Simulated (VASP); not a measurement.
# Si in VASP: a series of runs

Si is run at these levels: LDA; tasks: single point.

Program: VASP 6.6.1. These are calculated values, not measurements. Logs are shortened: lines on timing, memory, paths and dates and some standing lists are left out, and cuts for length are marked.

### Step 1. The cell of the first run

It takes space group P-4m2 (No. 115, tetragonal). The conventional cell has a = 3.820 Å, b = 3.820 Å, c = 5.023 Å, α = 90.00°, β = 90.00°, γ = 90.00°. Within 3.0 Å of Si (site symmetry 2mm) lie 4 Si at 2.25 to 2.32 Å. Within 3.1 Å of Si (site symmetry -4m2) lie 4 Si at 2.32 Å. Si (site symmetry -4m2) has 4 Si at 2.25 Å within 3.0 Å.

### Step 2. Single point, LDA (atoms displaced along a vibrational mode, the cell strained)

INCAR

```
SYSTEM = Si
ALGO = Normal ; EDIFF = 1E-7
ENCUT = 520 ; GGA = CA
ISIF = 2 ; ISMEAR = 0
LASPH = .TRUE. ; LCHARG = .FALSE.
LREAL = .FALSE. ; LWAVE = .FALSE.
NBANDS = 16 ; NELM = 100
PREC = Accurate ; SIGMA = 0.05
```

KPOINTS

```
k-points
0
G
  10 10 6
  0 0 0
```

POSCAR

```
Si
1.0
    0.0000000000     -2.7007989451     -2.7007989451
    0.0000000000      2.7007989451     -2.7007989451
    5.0234860379      0.0000000000      0.0000000000
Si
4
Direct
    0.5000000000      0.5000000000     -0.0122186067
    0.0000000000      0.0000000000      0.5122186067
    0.0000000000      0.5000000000      0.2500000000
    0.5000000000      0.0000000000      0.7500000000
```

Potentials or basis: VASP PAW LDA potentials, release 64 (Si).

Command:

```
> cat potpaw_LDA.64/Si/POTCAR > POTCAR
> mpirun -np 1 vasp_std > vasp.out
```

OUTCAR:

```text
SYSTEM = Si
   EDIFF = 1E-7
   ENCUT = 520
   GGA = CA
   ISIF = 2
   ISMEAR = 0
   LASPH = .TRUE.
   LREAL = .FALSE.
   NELM = 100
   PREC = Accurate

 ion  position               nearest neighbor table
   1  0.500  0.500  0.988-   4 2.25   4 2.25   3 2.32   3 2.32
   2  0.000  0.000  0.512-   4 2.25   4 2.25   3 2.32   3 2.32
   3  0.000  0.500  0.250-   1 2.32   2 2.32   2 2.32   1 2.32
   4  0.500  0.000  0.750-   1 2.25   2 2.25   1 2.25   2 2.25

  LATTYP: Found a simple tetragonal cell.
 ALAT       =     3.8195064974
 C/A-ratio  =     1.3152186130

  Lattice vectors:

 A1 = (   0.0000000000,  -2.7007989451,  -2.7007989451)
 A2 = (   0.0000000000,   2.7007989451,  -2.7007989451)
 A3 = (   5.0234860379,   0.0000000000,   0.0000000000)

Analysis of symmetry for initial positions (statically):
=====================================================================
 Subroutine PRICEL returns:
 Original cell was already a primitive cell.

 Routine SETGRP: Setting up the symmetry group for a
 simple tetragonal supercell.

 Subroutine GETGRP returns: Found  8 space group operations
 (whereof  4 operations were pure point group operations)
 out of a pool of 16 trial point group operations.

The static configuration has the point symmetry C_2v.
 The point group associated with its full space group is D_2d.

Analysis of symmetry for dynamics (positions and initial velocities):
=====================================================================
 Subroutine PRICEL returns:
 Original cell was already a primitive cell.

 Routine SETGRP: Setting up the symmetry group for a
 simple tetragonal supercell.

 Subroutine GETGRP returns: Found  8 space group operations
 (whereof  4 operations were pure point group operations)
 out of a pool of 16 trial point group operations.

The dynamic configuration has the point symmetry C_2v.
 The point group associated with its full space group is D_2d.

 Subroutine INISYM returns: Found  8 space group operations
 (whereof  4 operations are pure point group operations),
 and found     1 'primitive' translations

----------------------------------------------------------------------------------------

                                     Primitive cell
[... 93 lines left out ...]
   ENCUT  =  520.0 eV  38.22 Ry    6.18 a.u.   7.10  7.10  9.34*2*pi/ulx,y,z
   NELM   =    100;   NELMIN=  2; NELMDL= -5     # of ELM steps
   EDIFF  = 0.1E-06   stopping-criterion for ELM
   LREAL  =      F    real-space projection
   EDIFFG = 0.1E-05   stopping-criterion for IOM
   NSW    =      0    number of steps for IOM
   IBRION =     -1    ionic relax: 0-MD 1-quasi-New 2-CG
   NFREE  =      0    steps in history (QN), initial steepest desc. (CG)
   ISIF   =      2    stress and relaxation
   ISYM   =      2    0-nonsym 1-usesym 2-fastsym
   POTIM  = 0.5000    time-step for ionic-motion
   TEBEG  =    0.0;   TEEND  =   0.0 temperature during run
   PSTRESS=    0.0 pullay stress
   NELECT =      16.0000    total number of electrons
   NUPDOWN=      -1.0000    fix difference up-down
   EMIN   =  10.00;   EMAX   =-10.00  energy-range for DOS
   EFERMI =   0.00;   METHOD = LEGACY
   ISMEAR =     0;   SIGMA  =   0.05  broadening in eV -4-tet -1-fermi 0-gaus
   EFERMI_NEDOS =   21; number of points for ismear=-14 and -15
   IALGO  =     38    algorithm
   IMIX   =      4    mixing-type and parameters
     AMIX     =   0.40;   BMIX     =  1.00
     AMIX_MAG =   1.60;   BMIX_MAG =  1.00
  volume/ion in A,a.u.               =      18.32       123.64
  Fermi-wavevector in a.u.,A,eV,Ry     =   0.985768  1.862832 13.221318  0.971739
  Thomas-Fermi vector in A             =   2.117100
   LORBIT       =      0    0 simple, 1 ext, 2 COOP (PROOUT), +10 PAW based schemes
   GGA     = CA    functional components
   LHFCALC =     F    Hartree Fock is set to
   AEXX    =    0.0000 exact exchange contribution
   IVDW    =     0    specifies the selected vdW correction
   LEPSILON=     F    determine dielectric tensor
   LRPA    =     F    only Hartree local field effects (RPA)
 non-spin polarized calculation
 Gauss-broadening in eV      SIGMA  =   0.05
  energy-cutoff  :      520.00
  volume of cell :       73.29
 maximum number of plane-waves:      1992
   NGX = 15   NGY = 15   NGZ = 19

 number of electron      16.0000001 magnetization

 Free energy of the ion-electron system (eV)
  ---------------------------------------------------
  ext. energy  EPLUGINS =         0.00000000
  ---------------------------------------------------
  free energy    TOTEN  =       -23.56874421 eV

  energy without entropy =      -23.56837517  energy(sigma->0) =      -23.56855969

 E-fermi :   6.6932     XC(G=0):  -9.9489

 val. band max:        6.6699206733   @ k =   0.1000   0.1000   0.1667
 cond. band min:       6.7396332245   @ k =   0.0000   0.0000   0.0000
 fundamental gap:      0.0697125512
 Fermi energy:         6.6931601250

 k-point     1 :       0.0000    0.0000    0.0000
  band No.  band energies     occupation
      1      -5.8866      2.00000
      2      -1.0640      2.00000
      3      -1.0607      2.00000
      4       3.2134      2.00000
      5       3.2134      2.00000
      6       6.5775      1.99893
[... 433 lines left out ...]
      3       0.0261      2.00000
      4       2.5519      2.00000
      5       3.6194      2.00000
      6       3.8392      2.00000
[... 8 lines left out ...]
     15      13.2030      0.00000
     16      13.8598      0.00000

 [... further k-points ...]

------------------------ aborting loop because EDIFF is reached ----------------------------------------

  FORCE on cell =-STRESS in cart. coord.  units (eV):
  Direction    XX          YY          ZZ          XY          YZ          ZX
  --------------------------------------------------------------------------------------
  -------------------------------------------------------------------------------------
  Total        5.2009418      2.9611225      2.9611225      0.0000000      0.0000000      0.0000000
  in kB      113.7032484     64.7362077     64.7362077      0.0000000      0.0000000      0.0000000
  external PRESSURE =      81.0585546 kB  Pullay stress =       0.0000000 kB

 VOLUME and BASIS-vectors are now :
 -----------------------------------------------------------------------------
  energy-cutoff  :      520.00
  volume of cell :       73.29
      direct lattice vectors                 reciprocal lattice vectors
     0.000000000 -2.700798945 -2.700798945     0.000000000 -0.185130404 -0.185130404
     0.000000000  2.700798945 -2.700798945     0.000000000  0.185130404 -0.185130404
     5.023486038  0.000000000  0.000000000     0.199064951  0.000000000  0.000000000

 POSITION                                       TOTAL-FORCE (eV/Angst)
 -----------------------------------------------------------------------------------
      4.96211      0.00000     -2.70080         1.113272     -0.000000      0.000000
      2.57312      0.00000      0.00000        -1.113272      0.000000     -0.000000
      1.25587      1.35040     -1.35040        -0.000000     -0.000000      0.000000
      3.76761     -1.35040     -1.35040        -0.000000     -0.000000      0.000000
 -----------------------------------------------------------------------------------
    total drift:                                0.000000      0.000000     -0.000000

  FREE ENERGIE OF THE ION-ELECTRON SYSTEM (eV)
  ---------------------------------------------------
  free  energy   TOTEN  =       -23.5687442059 eV

  energy  without entropy=      -23.5683751688  energy(sigma->0) =      -23.56855969
```

It took 36 s on 1 thread of AMD EPYC 9R45 (Zen 5), shared host; peak memory 0.16 GiB.

What came out:

- Free energy: -23.5687 eV
- Pressure: 8.1 GPa
- Largest force: 1.113 eV/Å
- Band gap on the k mesh: zero (bands 8 and 9 overlap by 0.04 eV)

Forces in eV/Å, atoms in the order of the input:
```
Si   1.113  0.000  0.000
Si  -1.113  0.000  0.000
Si   0.000  0.000  0.000
Si   0.000  0.000  0.000
```

Levels at points of the mesh, in eV from the Fermi level:
| k point | band 4 | band 5 | band 6 | band 7 | band 8 | band 9 | band 10 | band 11 | band 12 | band 13 |
| --- | --- | --- | --- | --- | --- | --- | --- | --- | --- | --- |
| (0.00, 0.00, 0.00) | -3.48 | -3.48 | -0.12 | -0.12 | -0.06 | 0.05 | 0.44 | 2.47 | 2.70 | 2.70 |
| (0.50, 0.00, 0.00) | -5.42 | -3.89 | -3.68 | -2.03 | -1.60 | 1.78 | 2.13 | 4.90 | 4.99 | 5.50 |
| (0.50, 0.50, 0.00) | -8.06 | -2.92 | -2.84 | -2.84 | -2.76 | 0.40 | 0.67 | 0.67 | 0.93 | 9.74 |
| (0.00, 0.00, 0.50) | -3.11 | -2.60 | -2.60 | -2.07 | -2.07 | 0.47 | 0.66 | 3.13 | 3.31 | 5.92 |
| (0.50, 0.00, 0.50) | -7.28 | -1.86 | -1.36 | -0.93 | -0.86 | 1.48 | 1.63 | 2.81 | 3.10 | 3.74 |
| (0.50, 0.50, 0.50) | -7.75 | -4.35 | -4.27 | -4.27 | -4.21 | 4.67 | 4.85 | 4.85 | 5.00 | 5.87 |

Caveat: the cell differs from its parent crystal (atoms displaced along a vibrational mode, the cell strained); the cell stands under pressure; semilocal functionals underestimate gaps, and a narrow one can read as zero; forces of over 1 eV/Å act on the atoms, so gaps and moduli don't describe the material at rest.

### Step 3. Single point, LDA

INCAR

```
SYSTEM = Si
  PREC = Accurate
  ENCUT = 520
  EDIFF = 1E-6
  ISMEAR = 0
  SIGMA = 0.05
  LREAL = .False.
  LASPH = .True.
  NELM = 60
  ALGO = Normal
  ISIF = 2
  LWAVE = .False.
  LCHARG = .False.
  GGA = CA
  NBANDS = 16
```

KPOINTS

```
regular mesh
0
Gamma
  10 10 6
  0 0 0
```

POSCAR: that of step 2 with these lines changed.

```diff
@@ -8,4 +8,4 @@
 Direct
-    0.5000000000      0.5000000000     -0.0122186067
-    0.0000000000      0.0000000000      0.5122186067
+    0.5000000000      0.5000000000      0.0000000000
+    0.0000000000      0.0000000000      0.5000000000
     0.0000000000      0.5000000000      0.2500000000
```

Potentials or basis: VASP PAW LDA potentials, release 64 (Si).

Command:

```
> cat potpaw_LDA.64/Si/POTCAR > POTCAR
> mpirun -np 1 vasp_std > vasp.out
```

OUTCAR:

```text
SYSTEM = Si
   PREC = Accurate
   ENCUT = 520
   EDIFF = 1E-6
   ISMEAR = 0
   LREAL = .False.
   LASPH = .True.
   NELM = 60
   ISIF = 2
   GGA = CA

 ion  position               nearest neighbor table
   1  0.500  0.500  0.000-   3 2.29   4 2.29   4 2.29   3 2.29
   2  0.000  0.000  0.500-   3 2.29   4 2.29   3 2.29   4 2.29
   3  0.000  0.500  0.250-   1 2.29   2 2.29   2 2.29   1 2.29
   4  0.500  0.000  0.750-   1 2.29   2 2.29   1 2.29   2 2.29

  LATTYP: Found a simple tetragonal cell.
 ALAT       =     3.8195064974
 C/A-ratio  =     1.3152186130

  Lattice vectors:

 A1 = (   0.0000000000,  -2.7007989451,  -2.7007989451)
 A2 = (   0.0000000000,   2.7007989451,  -2.7007989451)
 A3 = (   5.0234860379,   0.0000000000,   0.0000000000)

Analysis of symmetry for initial positions (statically):
=====================================================================
 Subroutine PRICEL returns following result:

  LATTYP: Found a body centered tetragonal cell.
 ALAT       =     3.8195064974
 C/A-ratio  =     1.3152186130

  Lattice vectors:

 A1 = (  -2.5117430189,   0.0000000000,   2.7007989451)
[... 191 lines left out ...]
 fundamental gap:      0.0681644128
 Fermi energy:         6.7153895006

 k-point     1 :       0.0000    0.0000    0.0000
  band No.  band energies     occupation
      1      -5.8684      2.00000
      2      -1.0688      2.00000
      3      -1.0688      2.00000
      4       3.2436      2.00000
      5       3.2436      2.00000
      6       6.5607      1.99999
[... 433 lines left out ...]
      3       0.0293      2.00000
      4       2.5850      2.00000
      5       3.6562      2.00000
      6       3.8102      2.00000
[... 8 lines left out ...]
     15      13.2748      0.00000
     16      13.7995      0.00000

 [... further k-points ...]

------------------------ aborting loop because EDIFF is reached ----------------------------------------

  FORCE on cell =-STRESS in cart. coord.  units (eV):
  Direction    XX          YY          ZZ          XY          YZ          ZX
  --------------------------------------------------------------------------------------
  -------------------------------------------------------------------------------------
  Total        5.3824263      2.7785526      2.7785526      0.0000000      0.0000000     -0.0000000
  in kB      117.6708705     60.7448542     60.7448542      0.0000000      0.0000000     -0.0000000
  external PRESSURE =      79.7201930 kB  Pullay stress =       0.0000000 kB

 VOLUME and BASIS-vectors are now :
 -----------------------------------------------------------------------------
  energy-cutoff  :      520.00
  volume of cell :       73.29
      direct lattice vectors                 reciprocal lattice vectors
     0.000000000 -2.700798945 -2.700798945     0.000000000 -0.185130404 -0.185130404
     0.000000000  2.700798945 -2.700798945     0.000000000  0.185130404 -0.185130404
     5.023486038  0.000000000  0.000000000     0.199064951  0.000000000  0.000000000

 POSITION                                       TOTAL-FORCE (eV/Angst)
 -----------------------------------------------------------------------------------
      0.00000      0.00000     -2.70080         0.000000      0.000000      0.000000
      2.51174      0.00000      0.00000        -0.000000      0.000000      0.000000
      1.25587      1.35040     -1.35040         0.000000     -0.000000     -0.000000
      3.76761     -1.35040     -1.35040         0.000000     -0.000000     -0.000000
 -----------------------------------------------------------------------------------
    total drift:                               -0.000000      0.000000     -0.000000

  FREE ENERGIE OF THE ION-ELECTRON SYSTEM (eV)
  ---------------------------------------------------
  free  energy   TOTEN  =       -23.6371204970 eV

  energy  without entropy=      -23.6367677360  energy(sigma->0) =      -23.63694412
```

stdout:

```text
POSCAR found type information on POSCAR Si
 POSCAR found :  1 types and       4 ions
 scaLAPACK will be used
 LDA part: xc-table for (Slater(with rela. corr.)+CA(PZ))
 , standard interpolation
 POSCAR, INCAR and KPOINTS ok, starting setup
 FFT: planning ... GRIDC
 FFT: planning ... GRID_SOFT
 FFT: planning ... GRID
 WAVECAR not read
 entering main loop
```

Wall time 31 s (1 thread of AMD EPYC 9R45 (Zen 5), shared host); peak memory 0.16 GiB.

Results:

* Free energy: -23.6371 eV
* Pressure: 8.0 GPa
* Band gap on the k mesh: zero (bands 8 and 9 overlap by 0.17 eV)

Caveat: the stress differs along the axes, from 6 to 12 GPa; semilocal functionals underestimate gaps, and a narrow one can read as zero.

### Step 4. Single point, LDA (atoms displaced along a vibrational mode, the cell strained)

INCAR

```
SYSTEM = Si
  PREC = Accurate
  ENCUT = 520
  EDIFF = 1E-7
  ISMEAR = 0
  SIGMA = 0.05
  LREAL = .FALSE.
  LASPH = .TRUE.
  NELM = 80
  ALGO = Normal
  ISIF = 2
  LWAVE = .FALSE.
  LCHARG = .TRUE.
  LELF = .TRUE.
  LVHAR = .TRUE.
  NBANDS = 16
```

KPOINTS

```
regular mesh
0
G
  10 10 6
  0 0 0
```

POSCAR: that of step 3 with these lines changed.

```diff
@@ -8,4 +8,4 @@
 Direct
-    0.5000000000      0.5000000000      0.0000000000
-    0.0000000000      0.0000000000      0.5000000000
+    0.5000000000      0.5000000000     -0.0061093033
+    0.0000000000      0.0000000000      0.5061093033
     0.0000000000      0.5000000000      0.2500000000
```

Command:

```
> cat potpaw_LDA.64/Si/POTCAR > POTCAR
> mpirun -np 1 vasp_std > vasp.out
```

Wall time 36 s (1 thread of AMD EPYC 9R45 (Zen 5), shared host); peak memory 0.16 GiB.

Results (log left out):

```
Free energy            : -23.6200 eV
Pressure               : 8.0 GPa
Largest force          : 0.557 eV/Å
Band gap on the k mesh : zero (bands 8 and 9 overlap by 0.12 eV)
```

Forces in eV/Å, atoms in the order of the input:
```
Si   0.557  0.000  0.000
Si  -0.557  0.000  0.000
Si   0.000  0.000  0.000
Si   0.000  0.000  0.000
```

Stress tensor (GPa, compression positive):
```
11.65  0.00  0.00
 0.00  6.17  0.00
 0.00  0.00  6.17
```

Levels at points of the mesh, in eV from the Fermi level:
```tsv
k point	band 4	band 5	band 6	band 7	band 8	band 9	band 10	band 11	band 12	band 13
(0.00, 0.00, 0.00)	-3.47	-3.47	-0.14	-0.14	0.00	0.04	0.36	2.43	2.68	2.68
(0.50, 0.00, 0.00)	-5.44	-3.86	-3.76	-1.93	-1.71	1.86	2.04	4.92	4.96	5.53
(0.50, 0.50, 0.00)	-8.17	-2.90	-2.86	-2.86	-2.82	0.52	0.65	0.65	0.79	9.88
(0.00, 0.00, 0.50)	-3.15	-2.47	-2.47	-2.21	-2.21	0.52	0.62	3.14	3.23	5.97
(0.50, 0.00, 0.50)	-7.36	-1.74	-1.49	-0.93	-0.90	1.51	1.59	2.87	3.02	3.76
(0.50, 0.50, 0.50)	-7.87	-4.33	-4.29	-4.29	-4.26	4.74	4.83	4.83	4.91	5.91
```

Caveat: the cell differs from its parent crystal (atoms displaced along a vibrational mode, the cell strained); the stress differs along the axes, from 6 to 12 GPa; semilocal functionals underestimate gaps, and a narrow one can read as zero.

[end of part 1 of 2]

The gap in the log of VASP goes by the Fermi energy; the results here count the filled bands.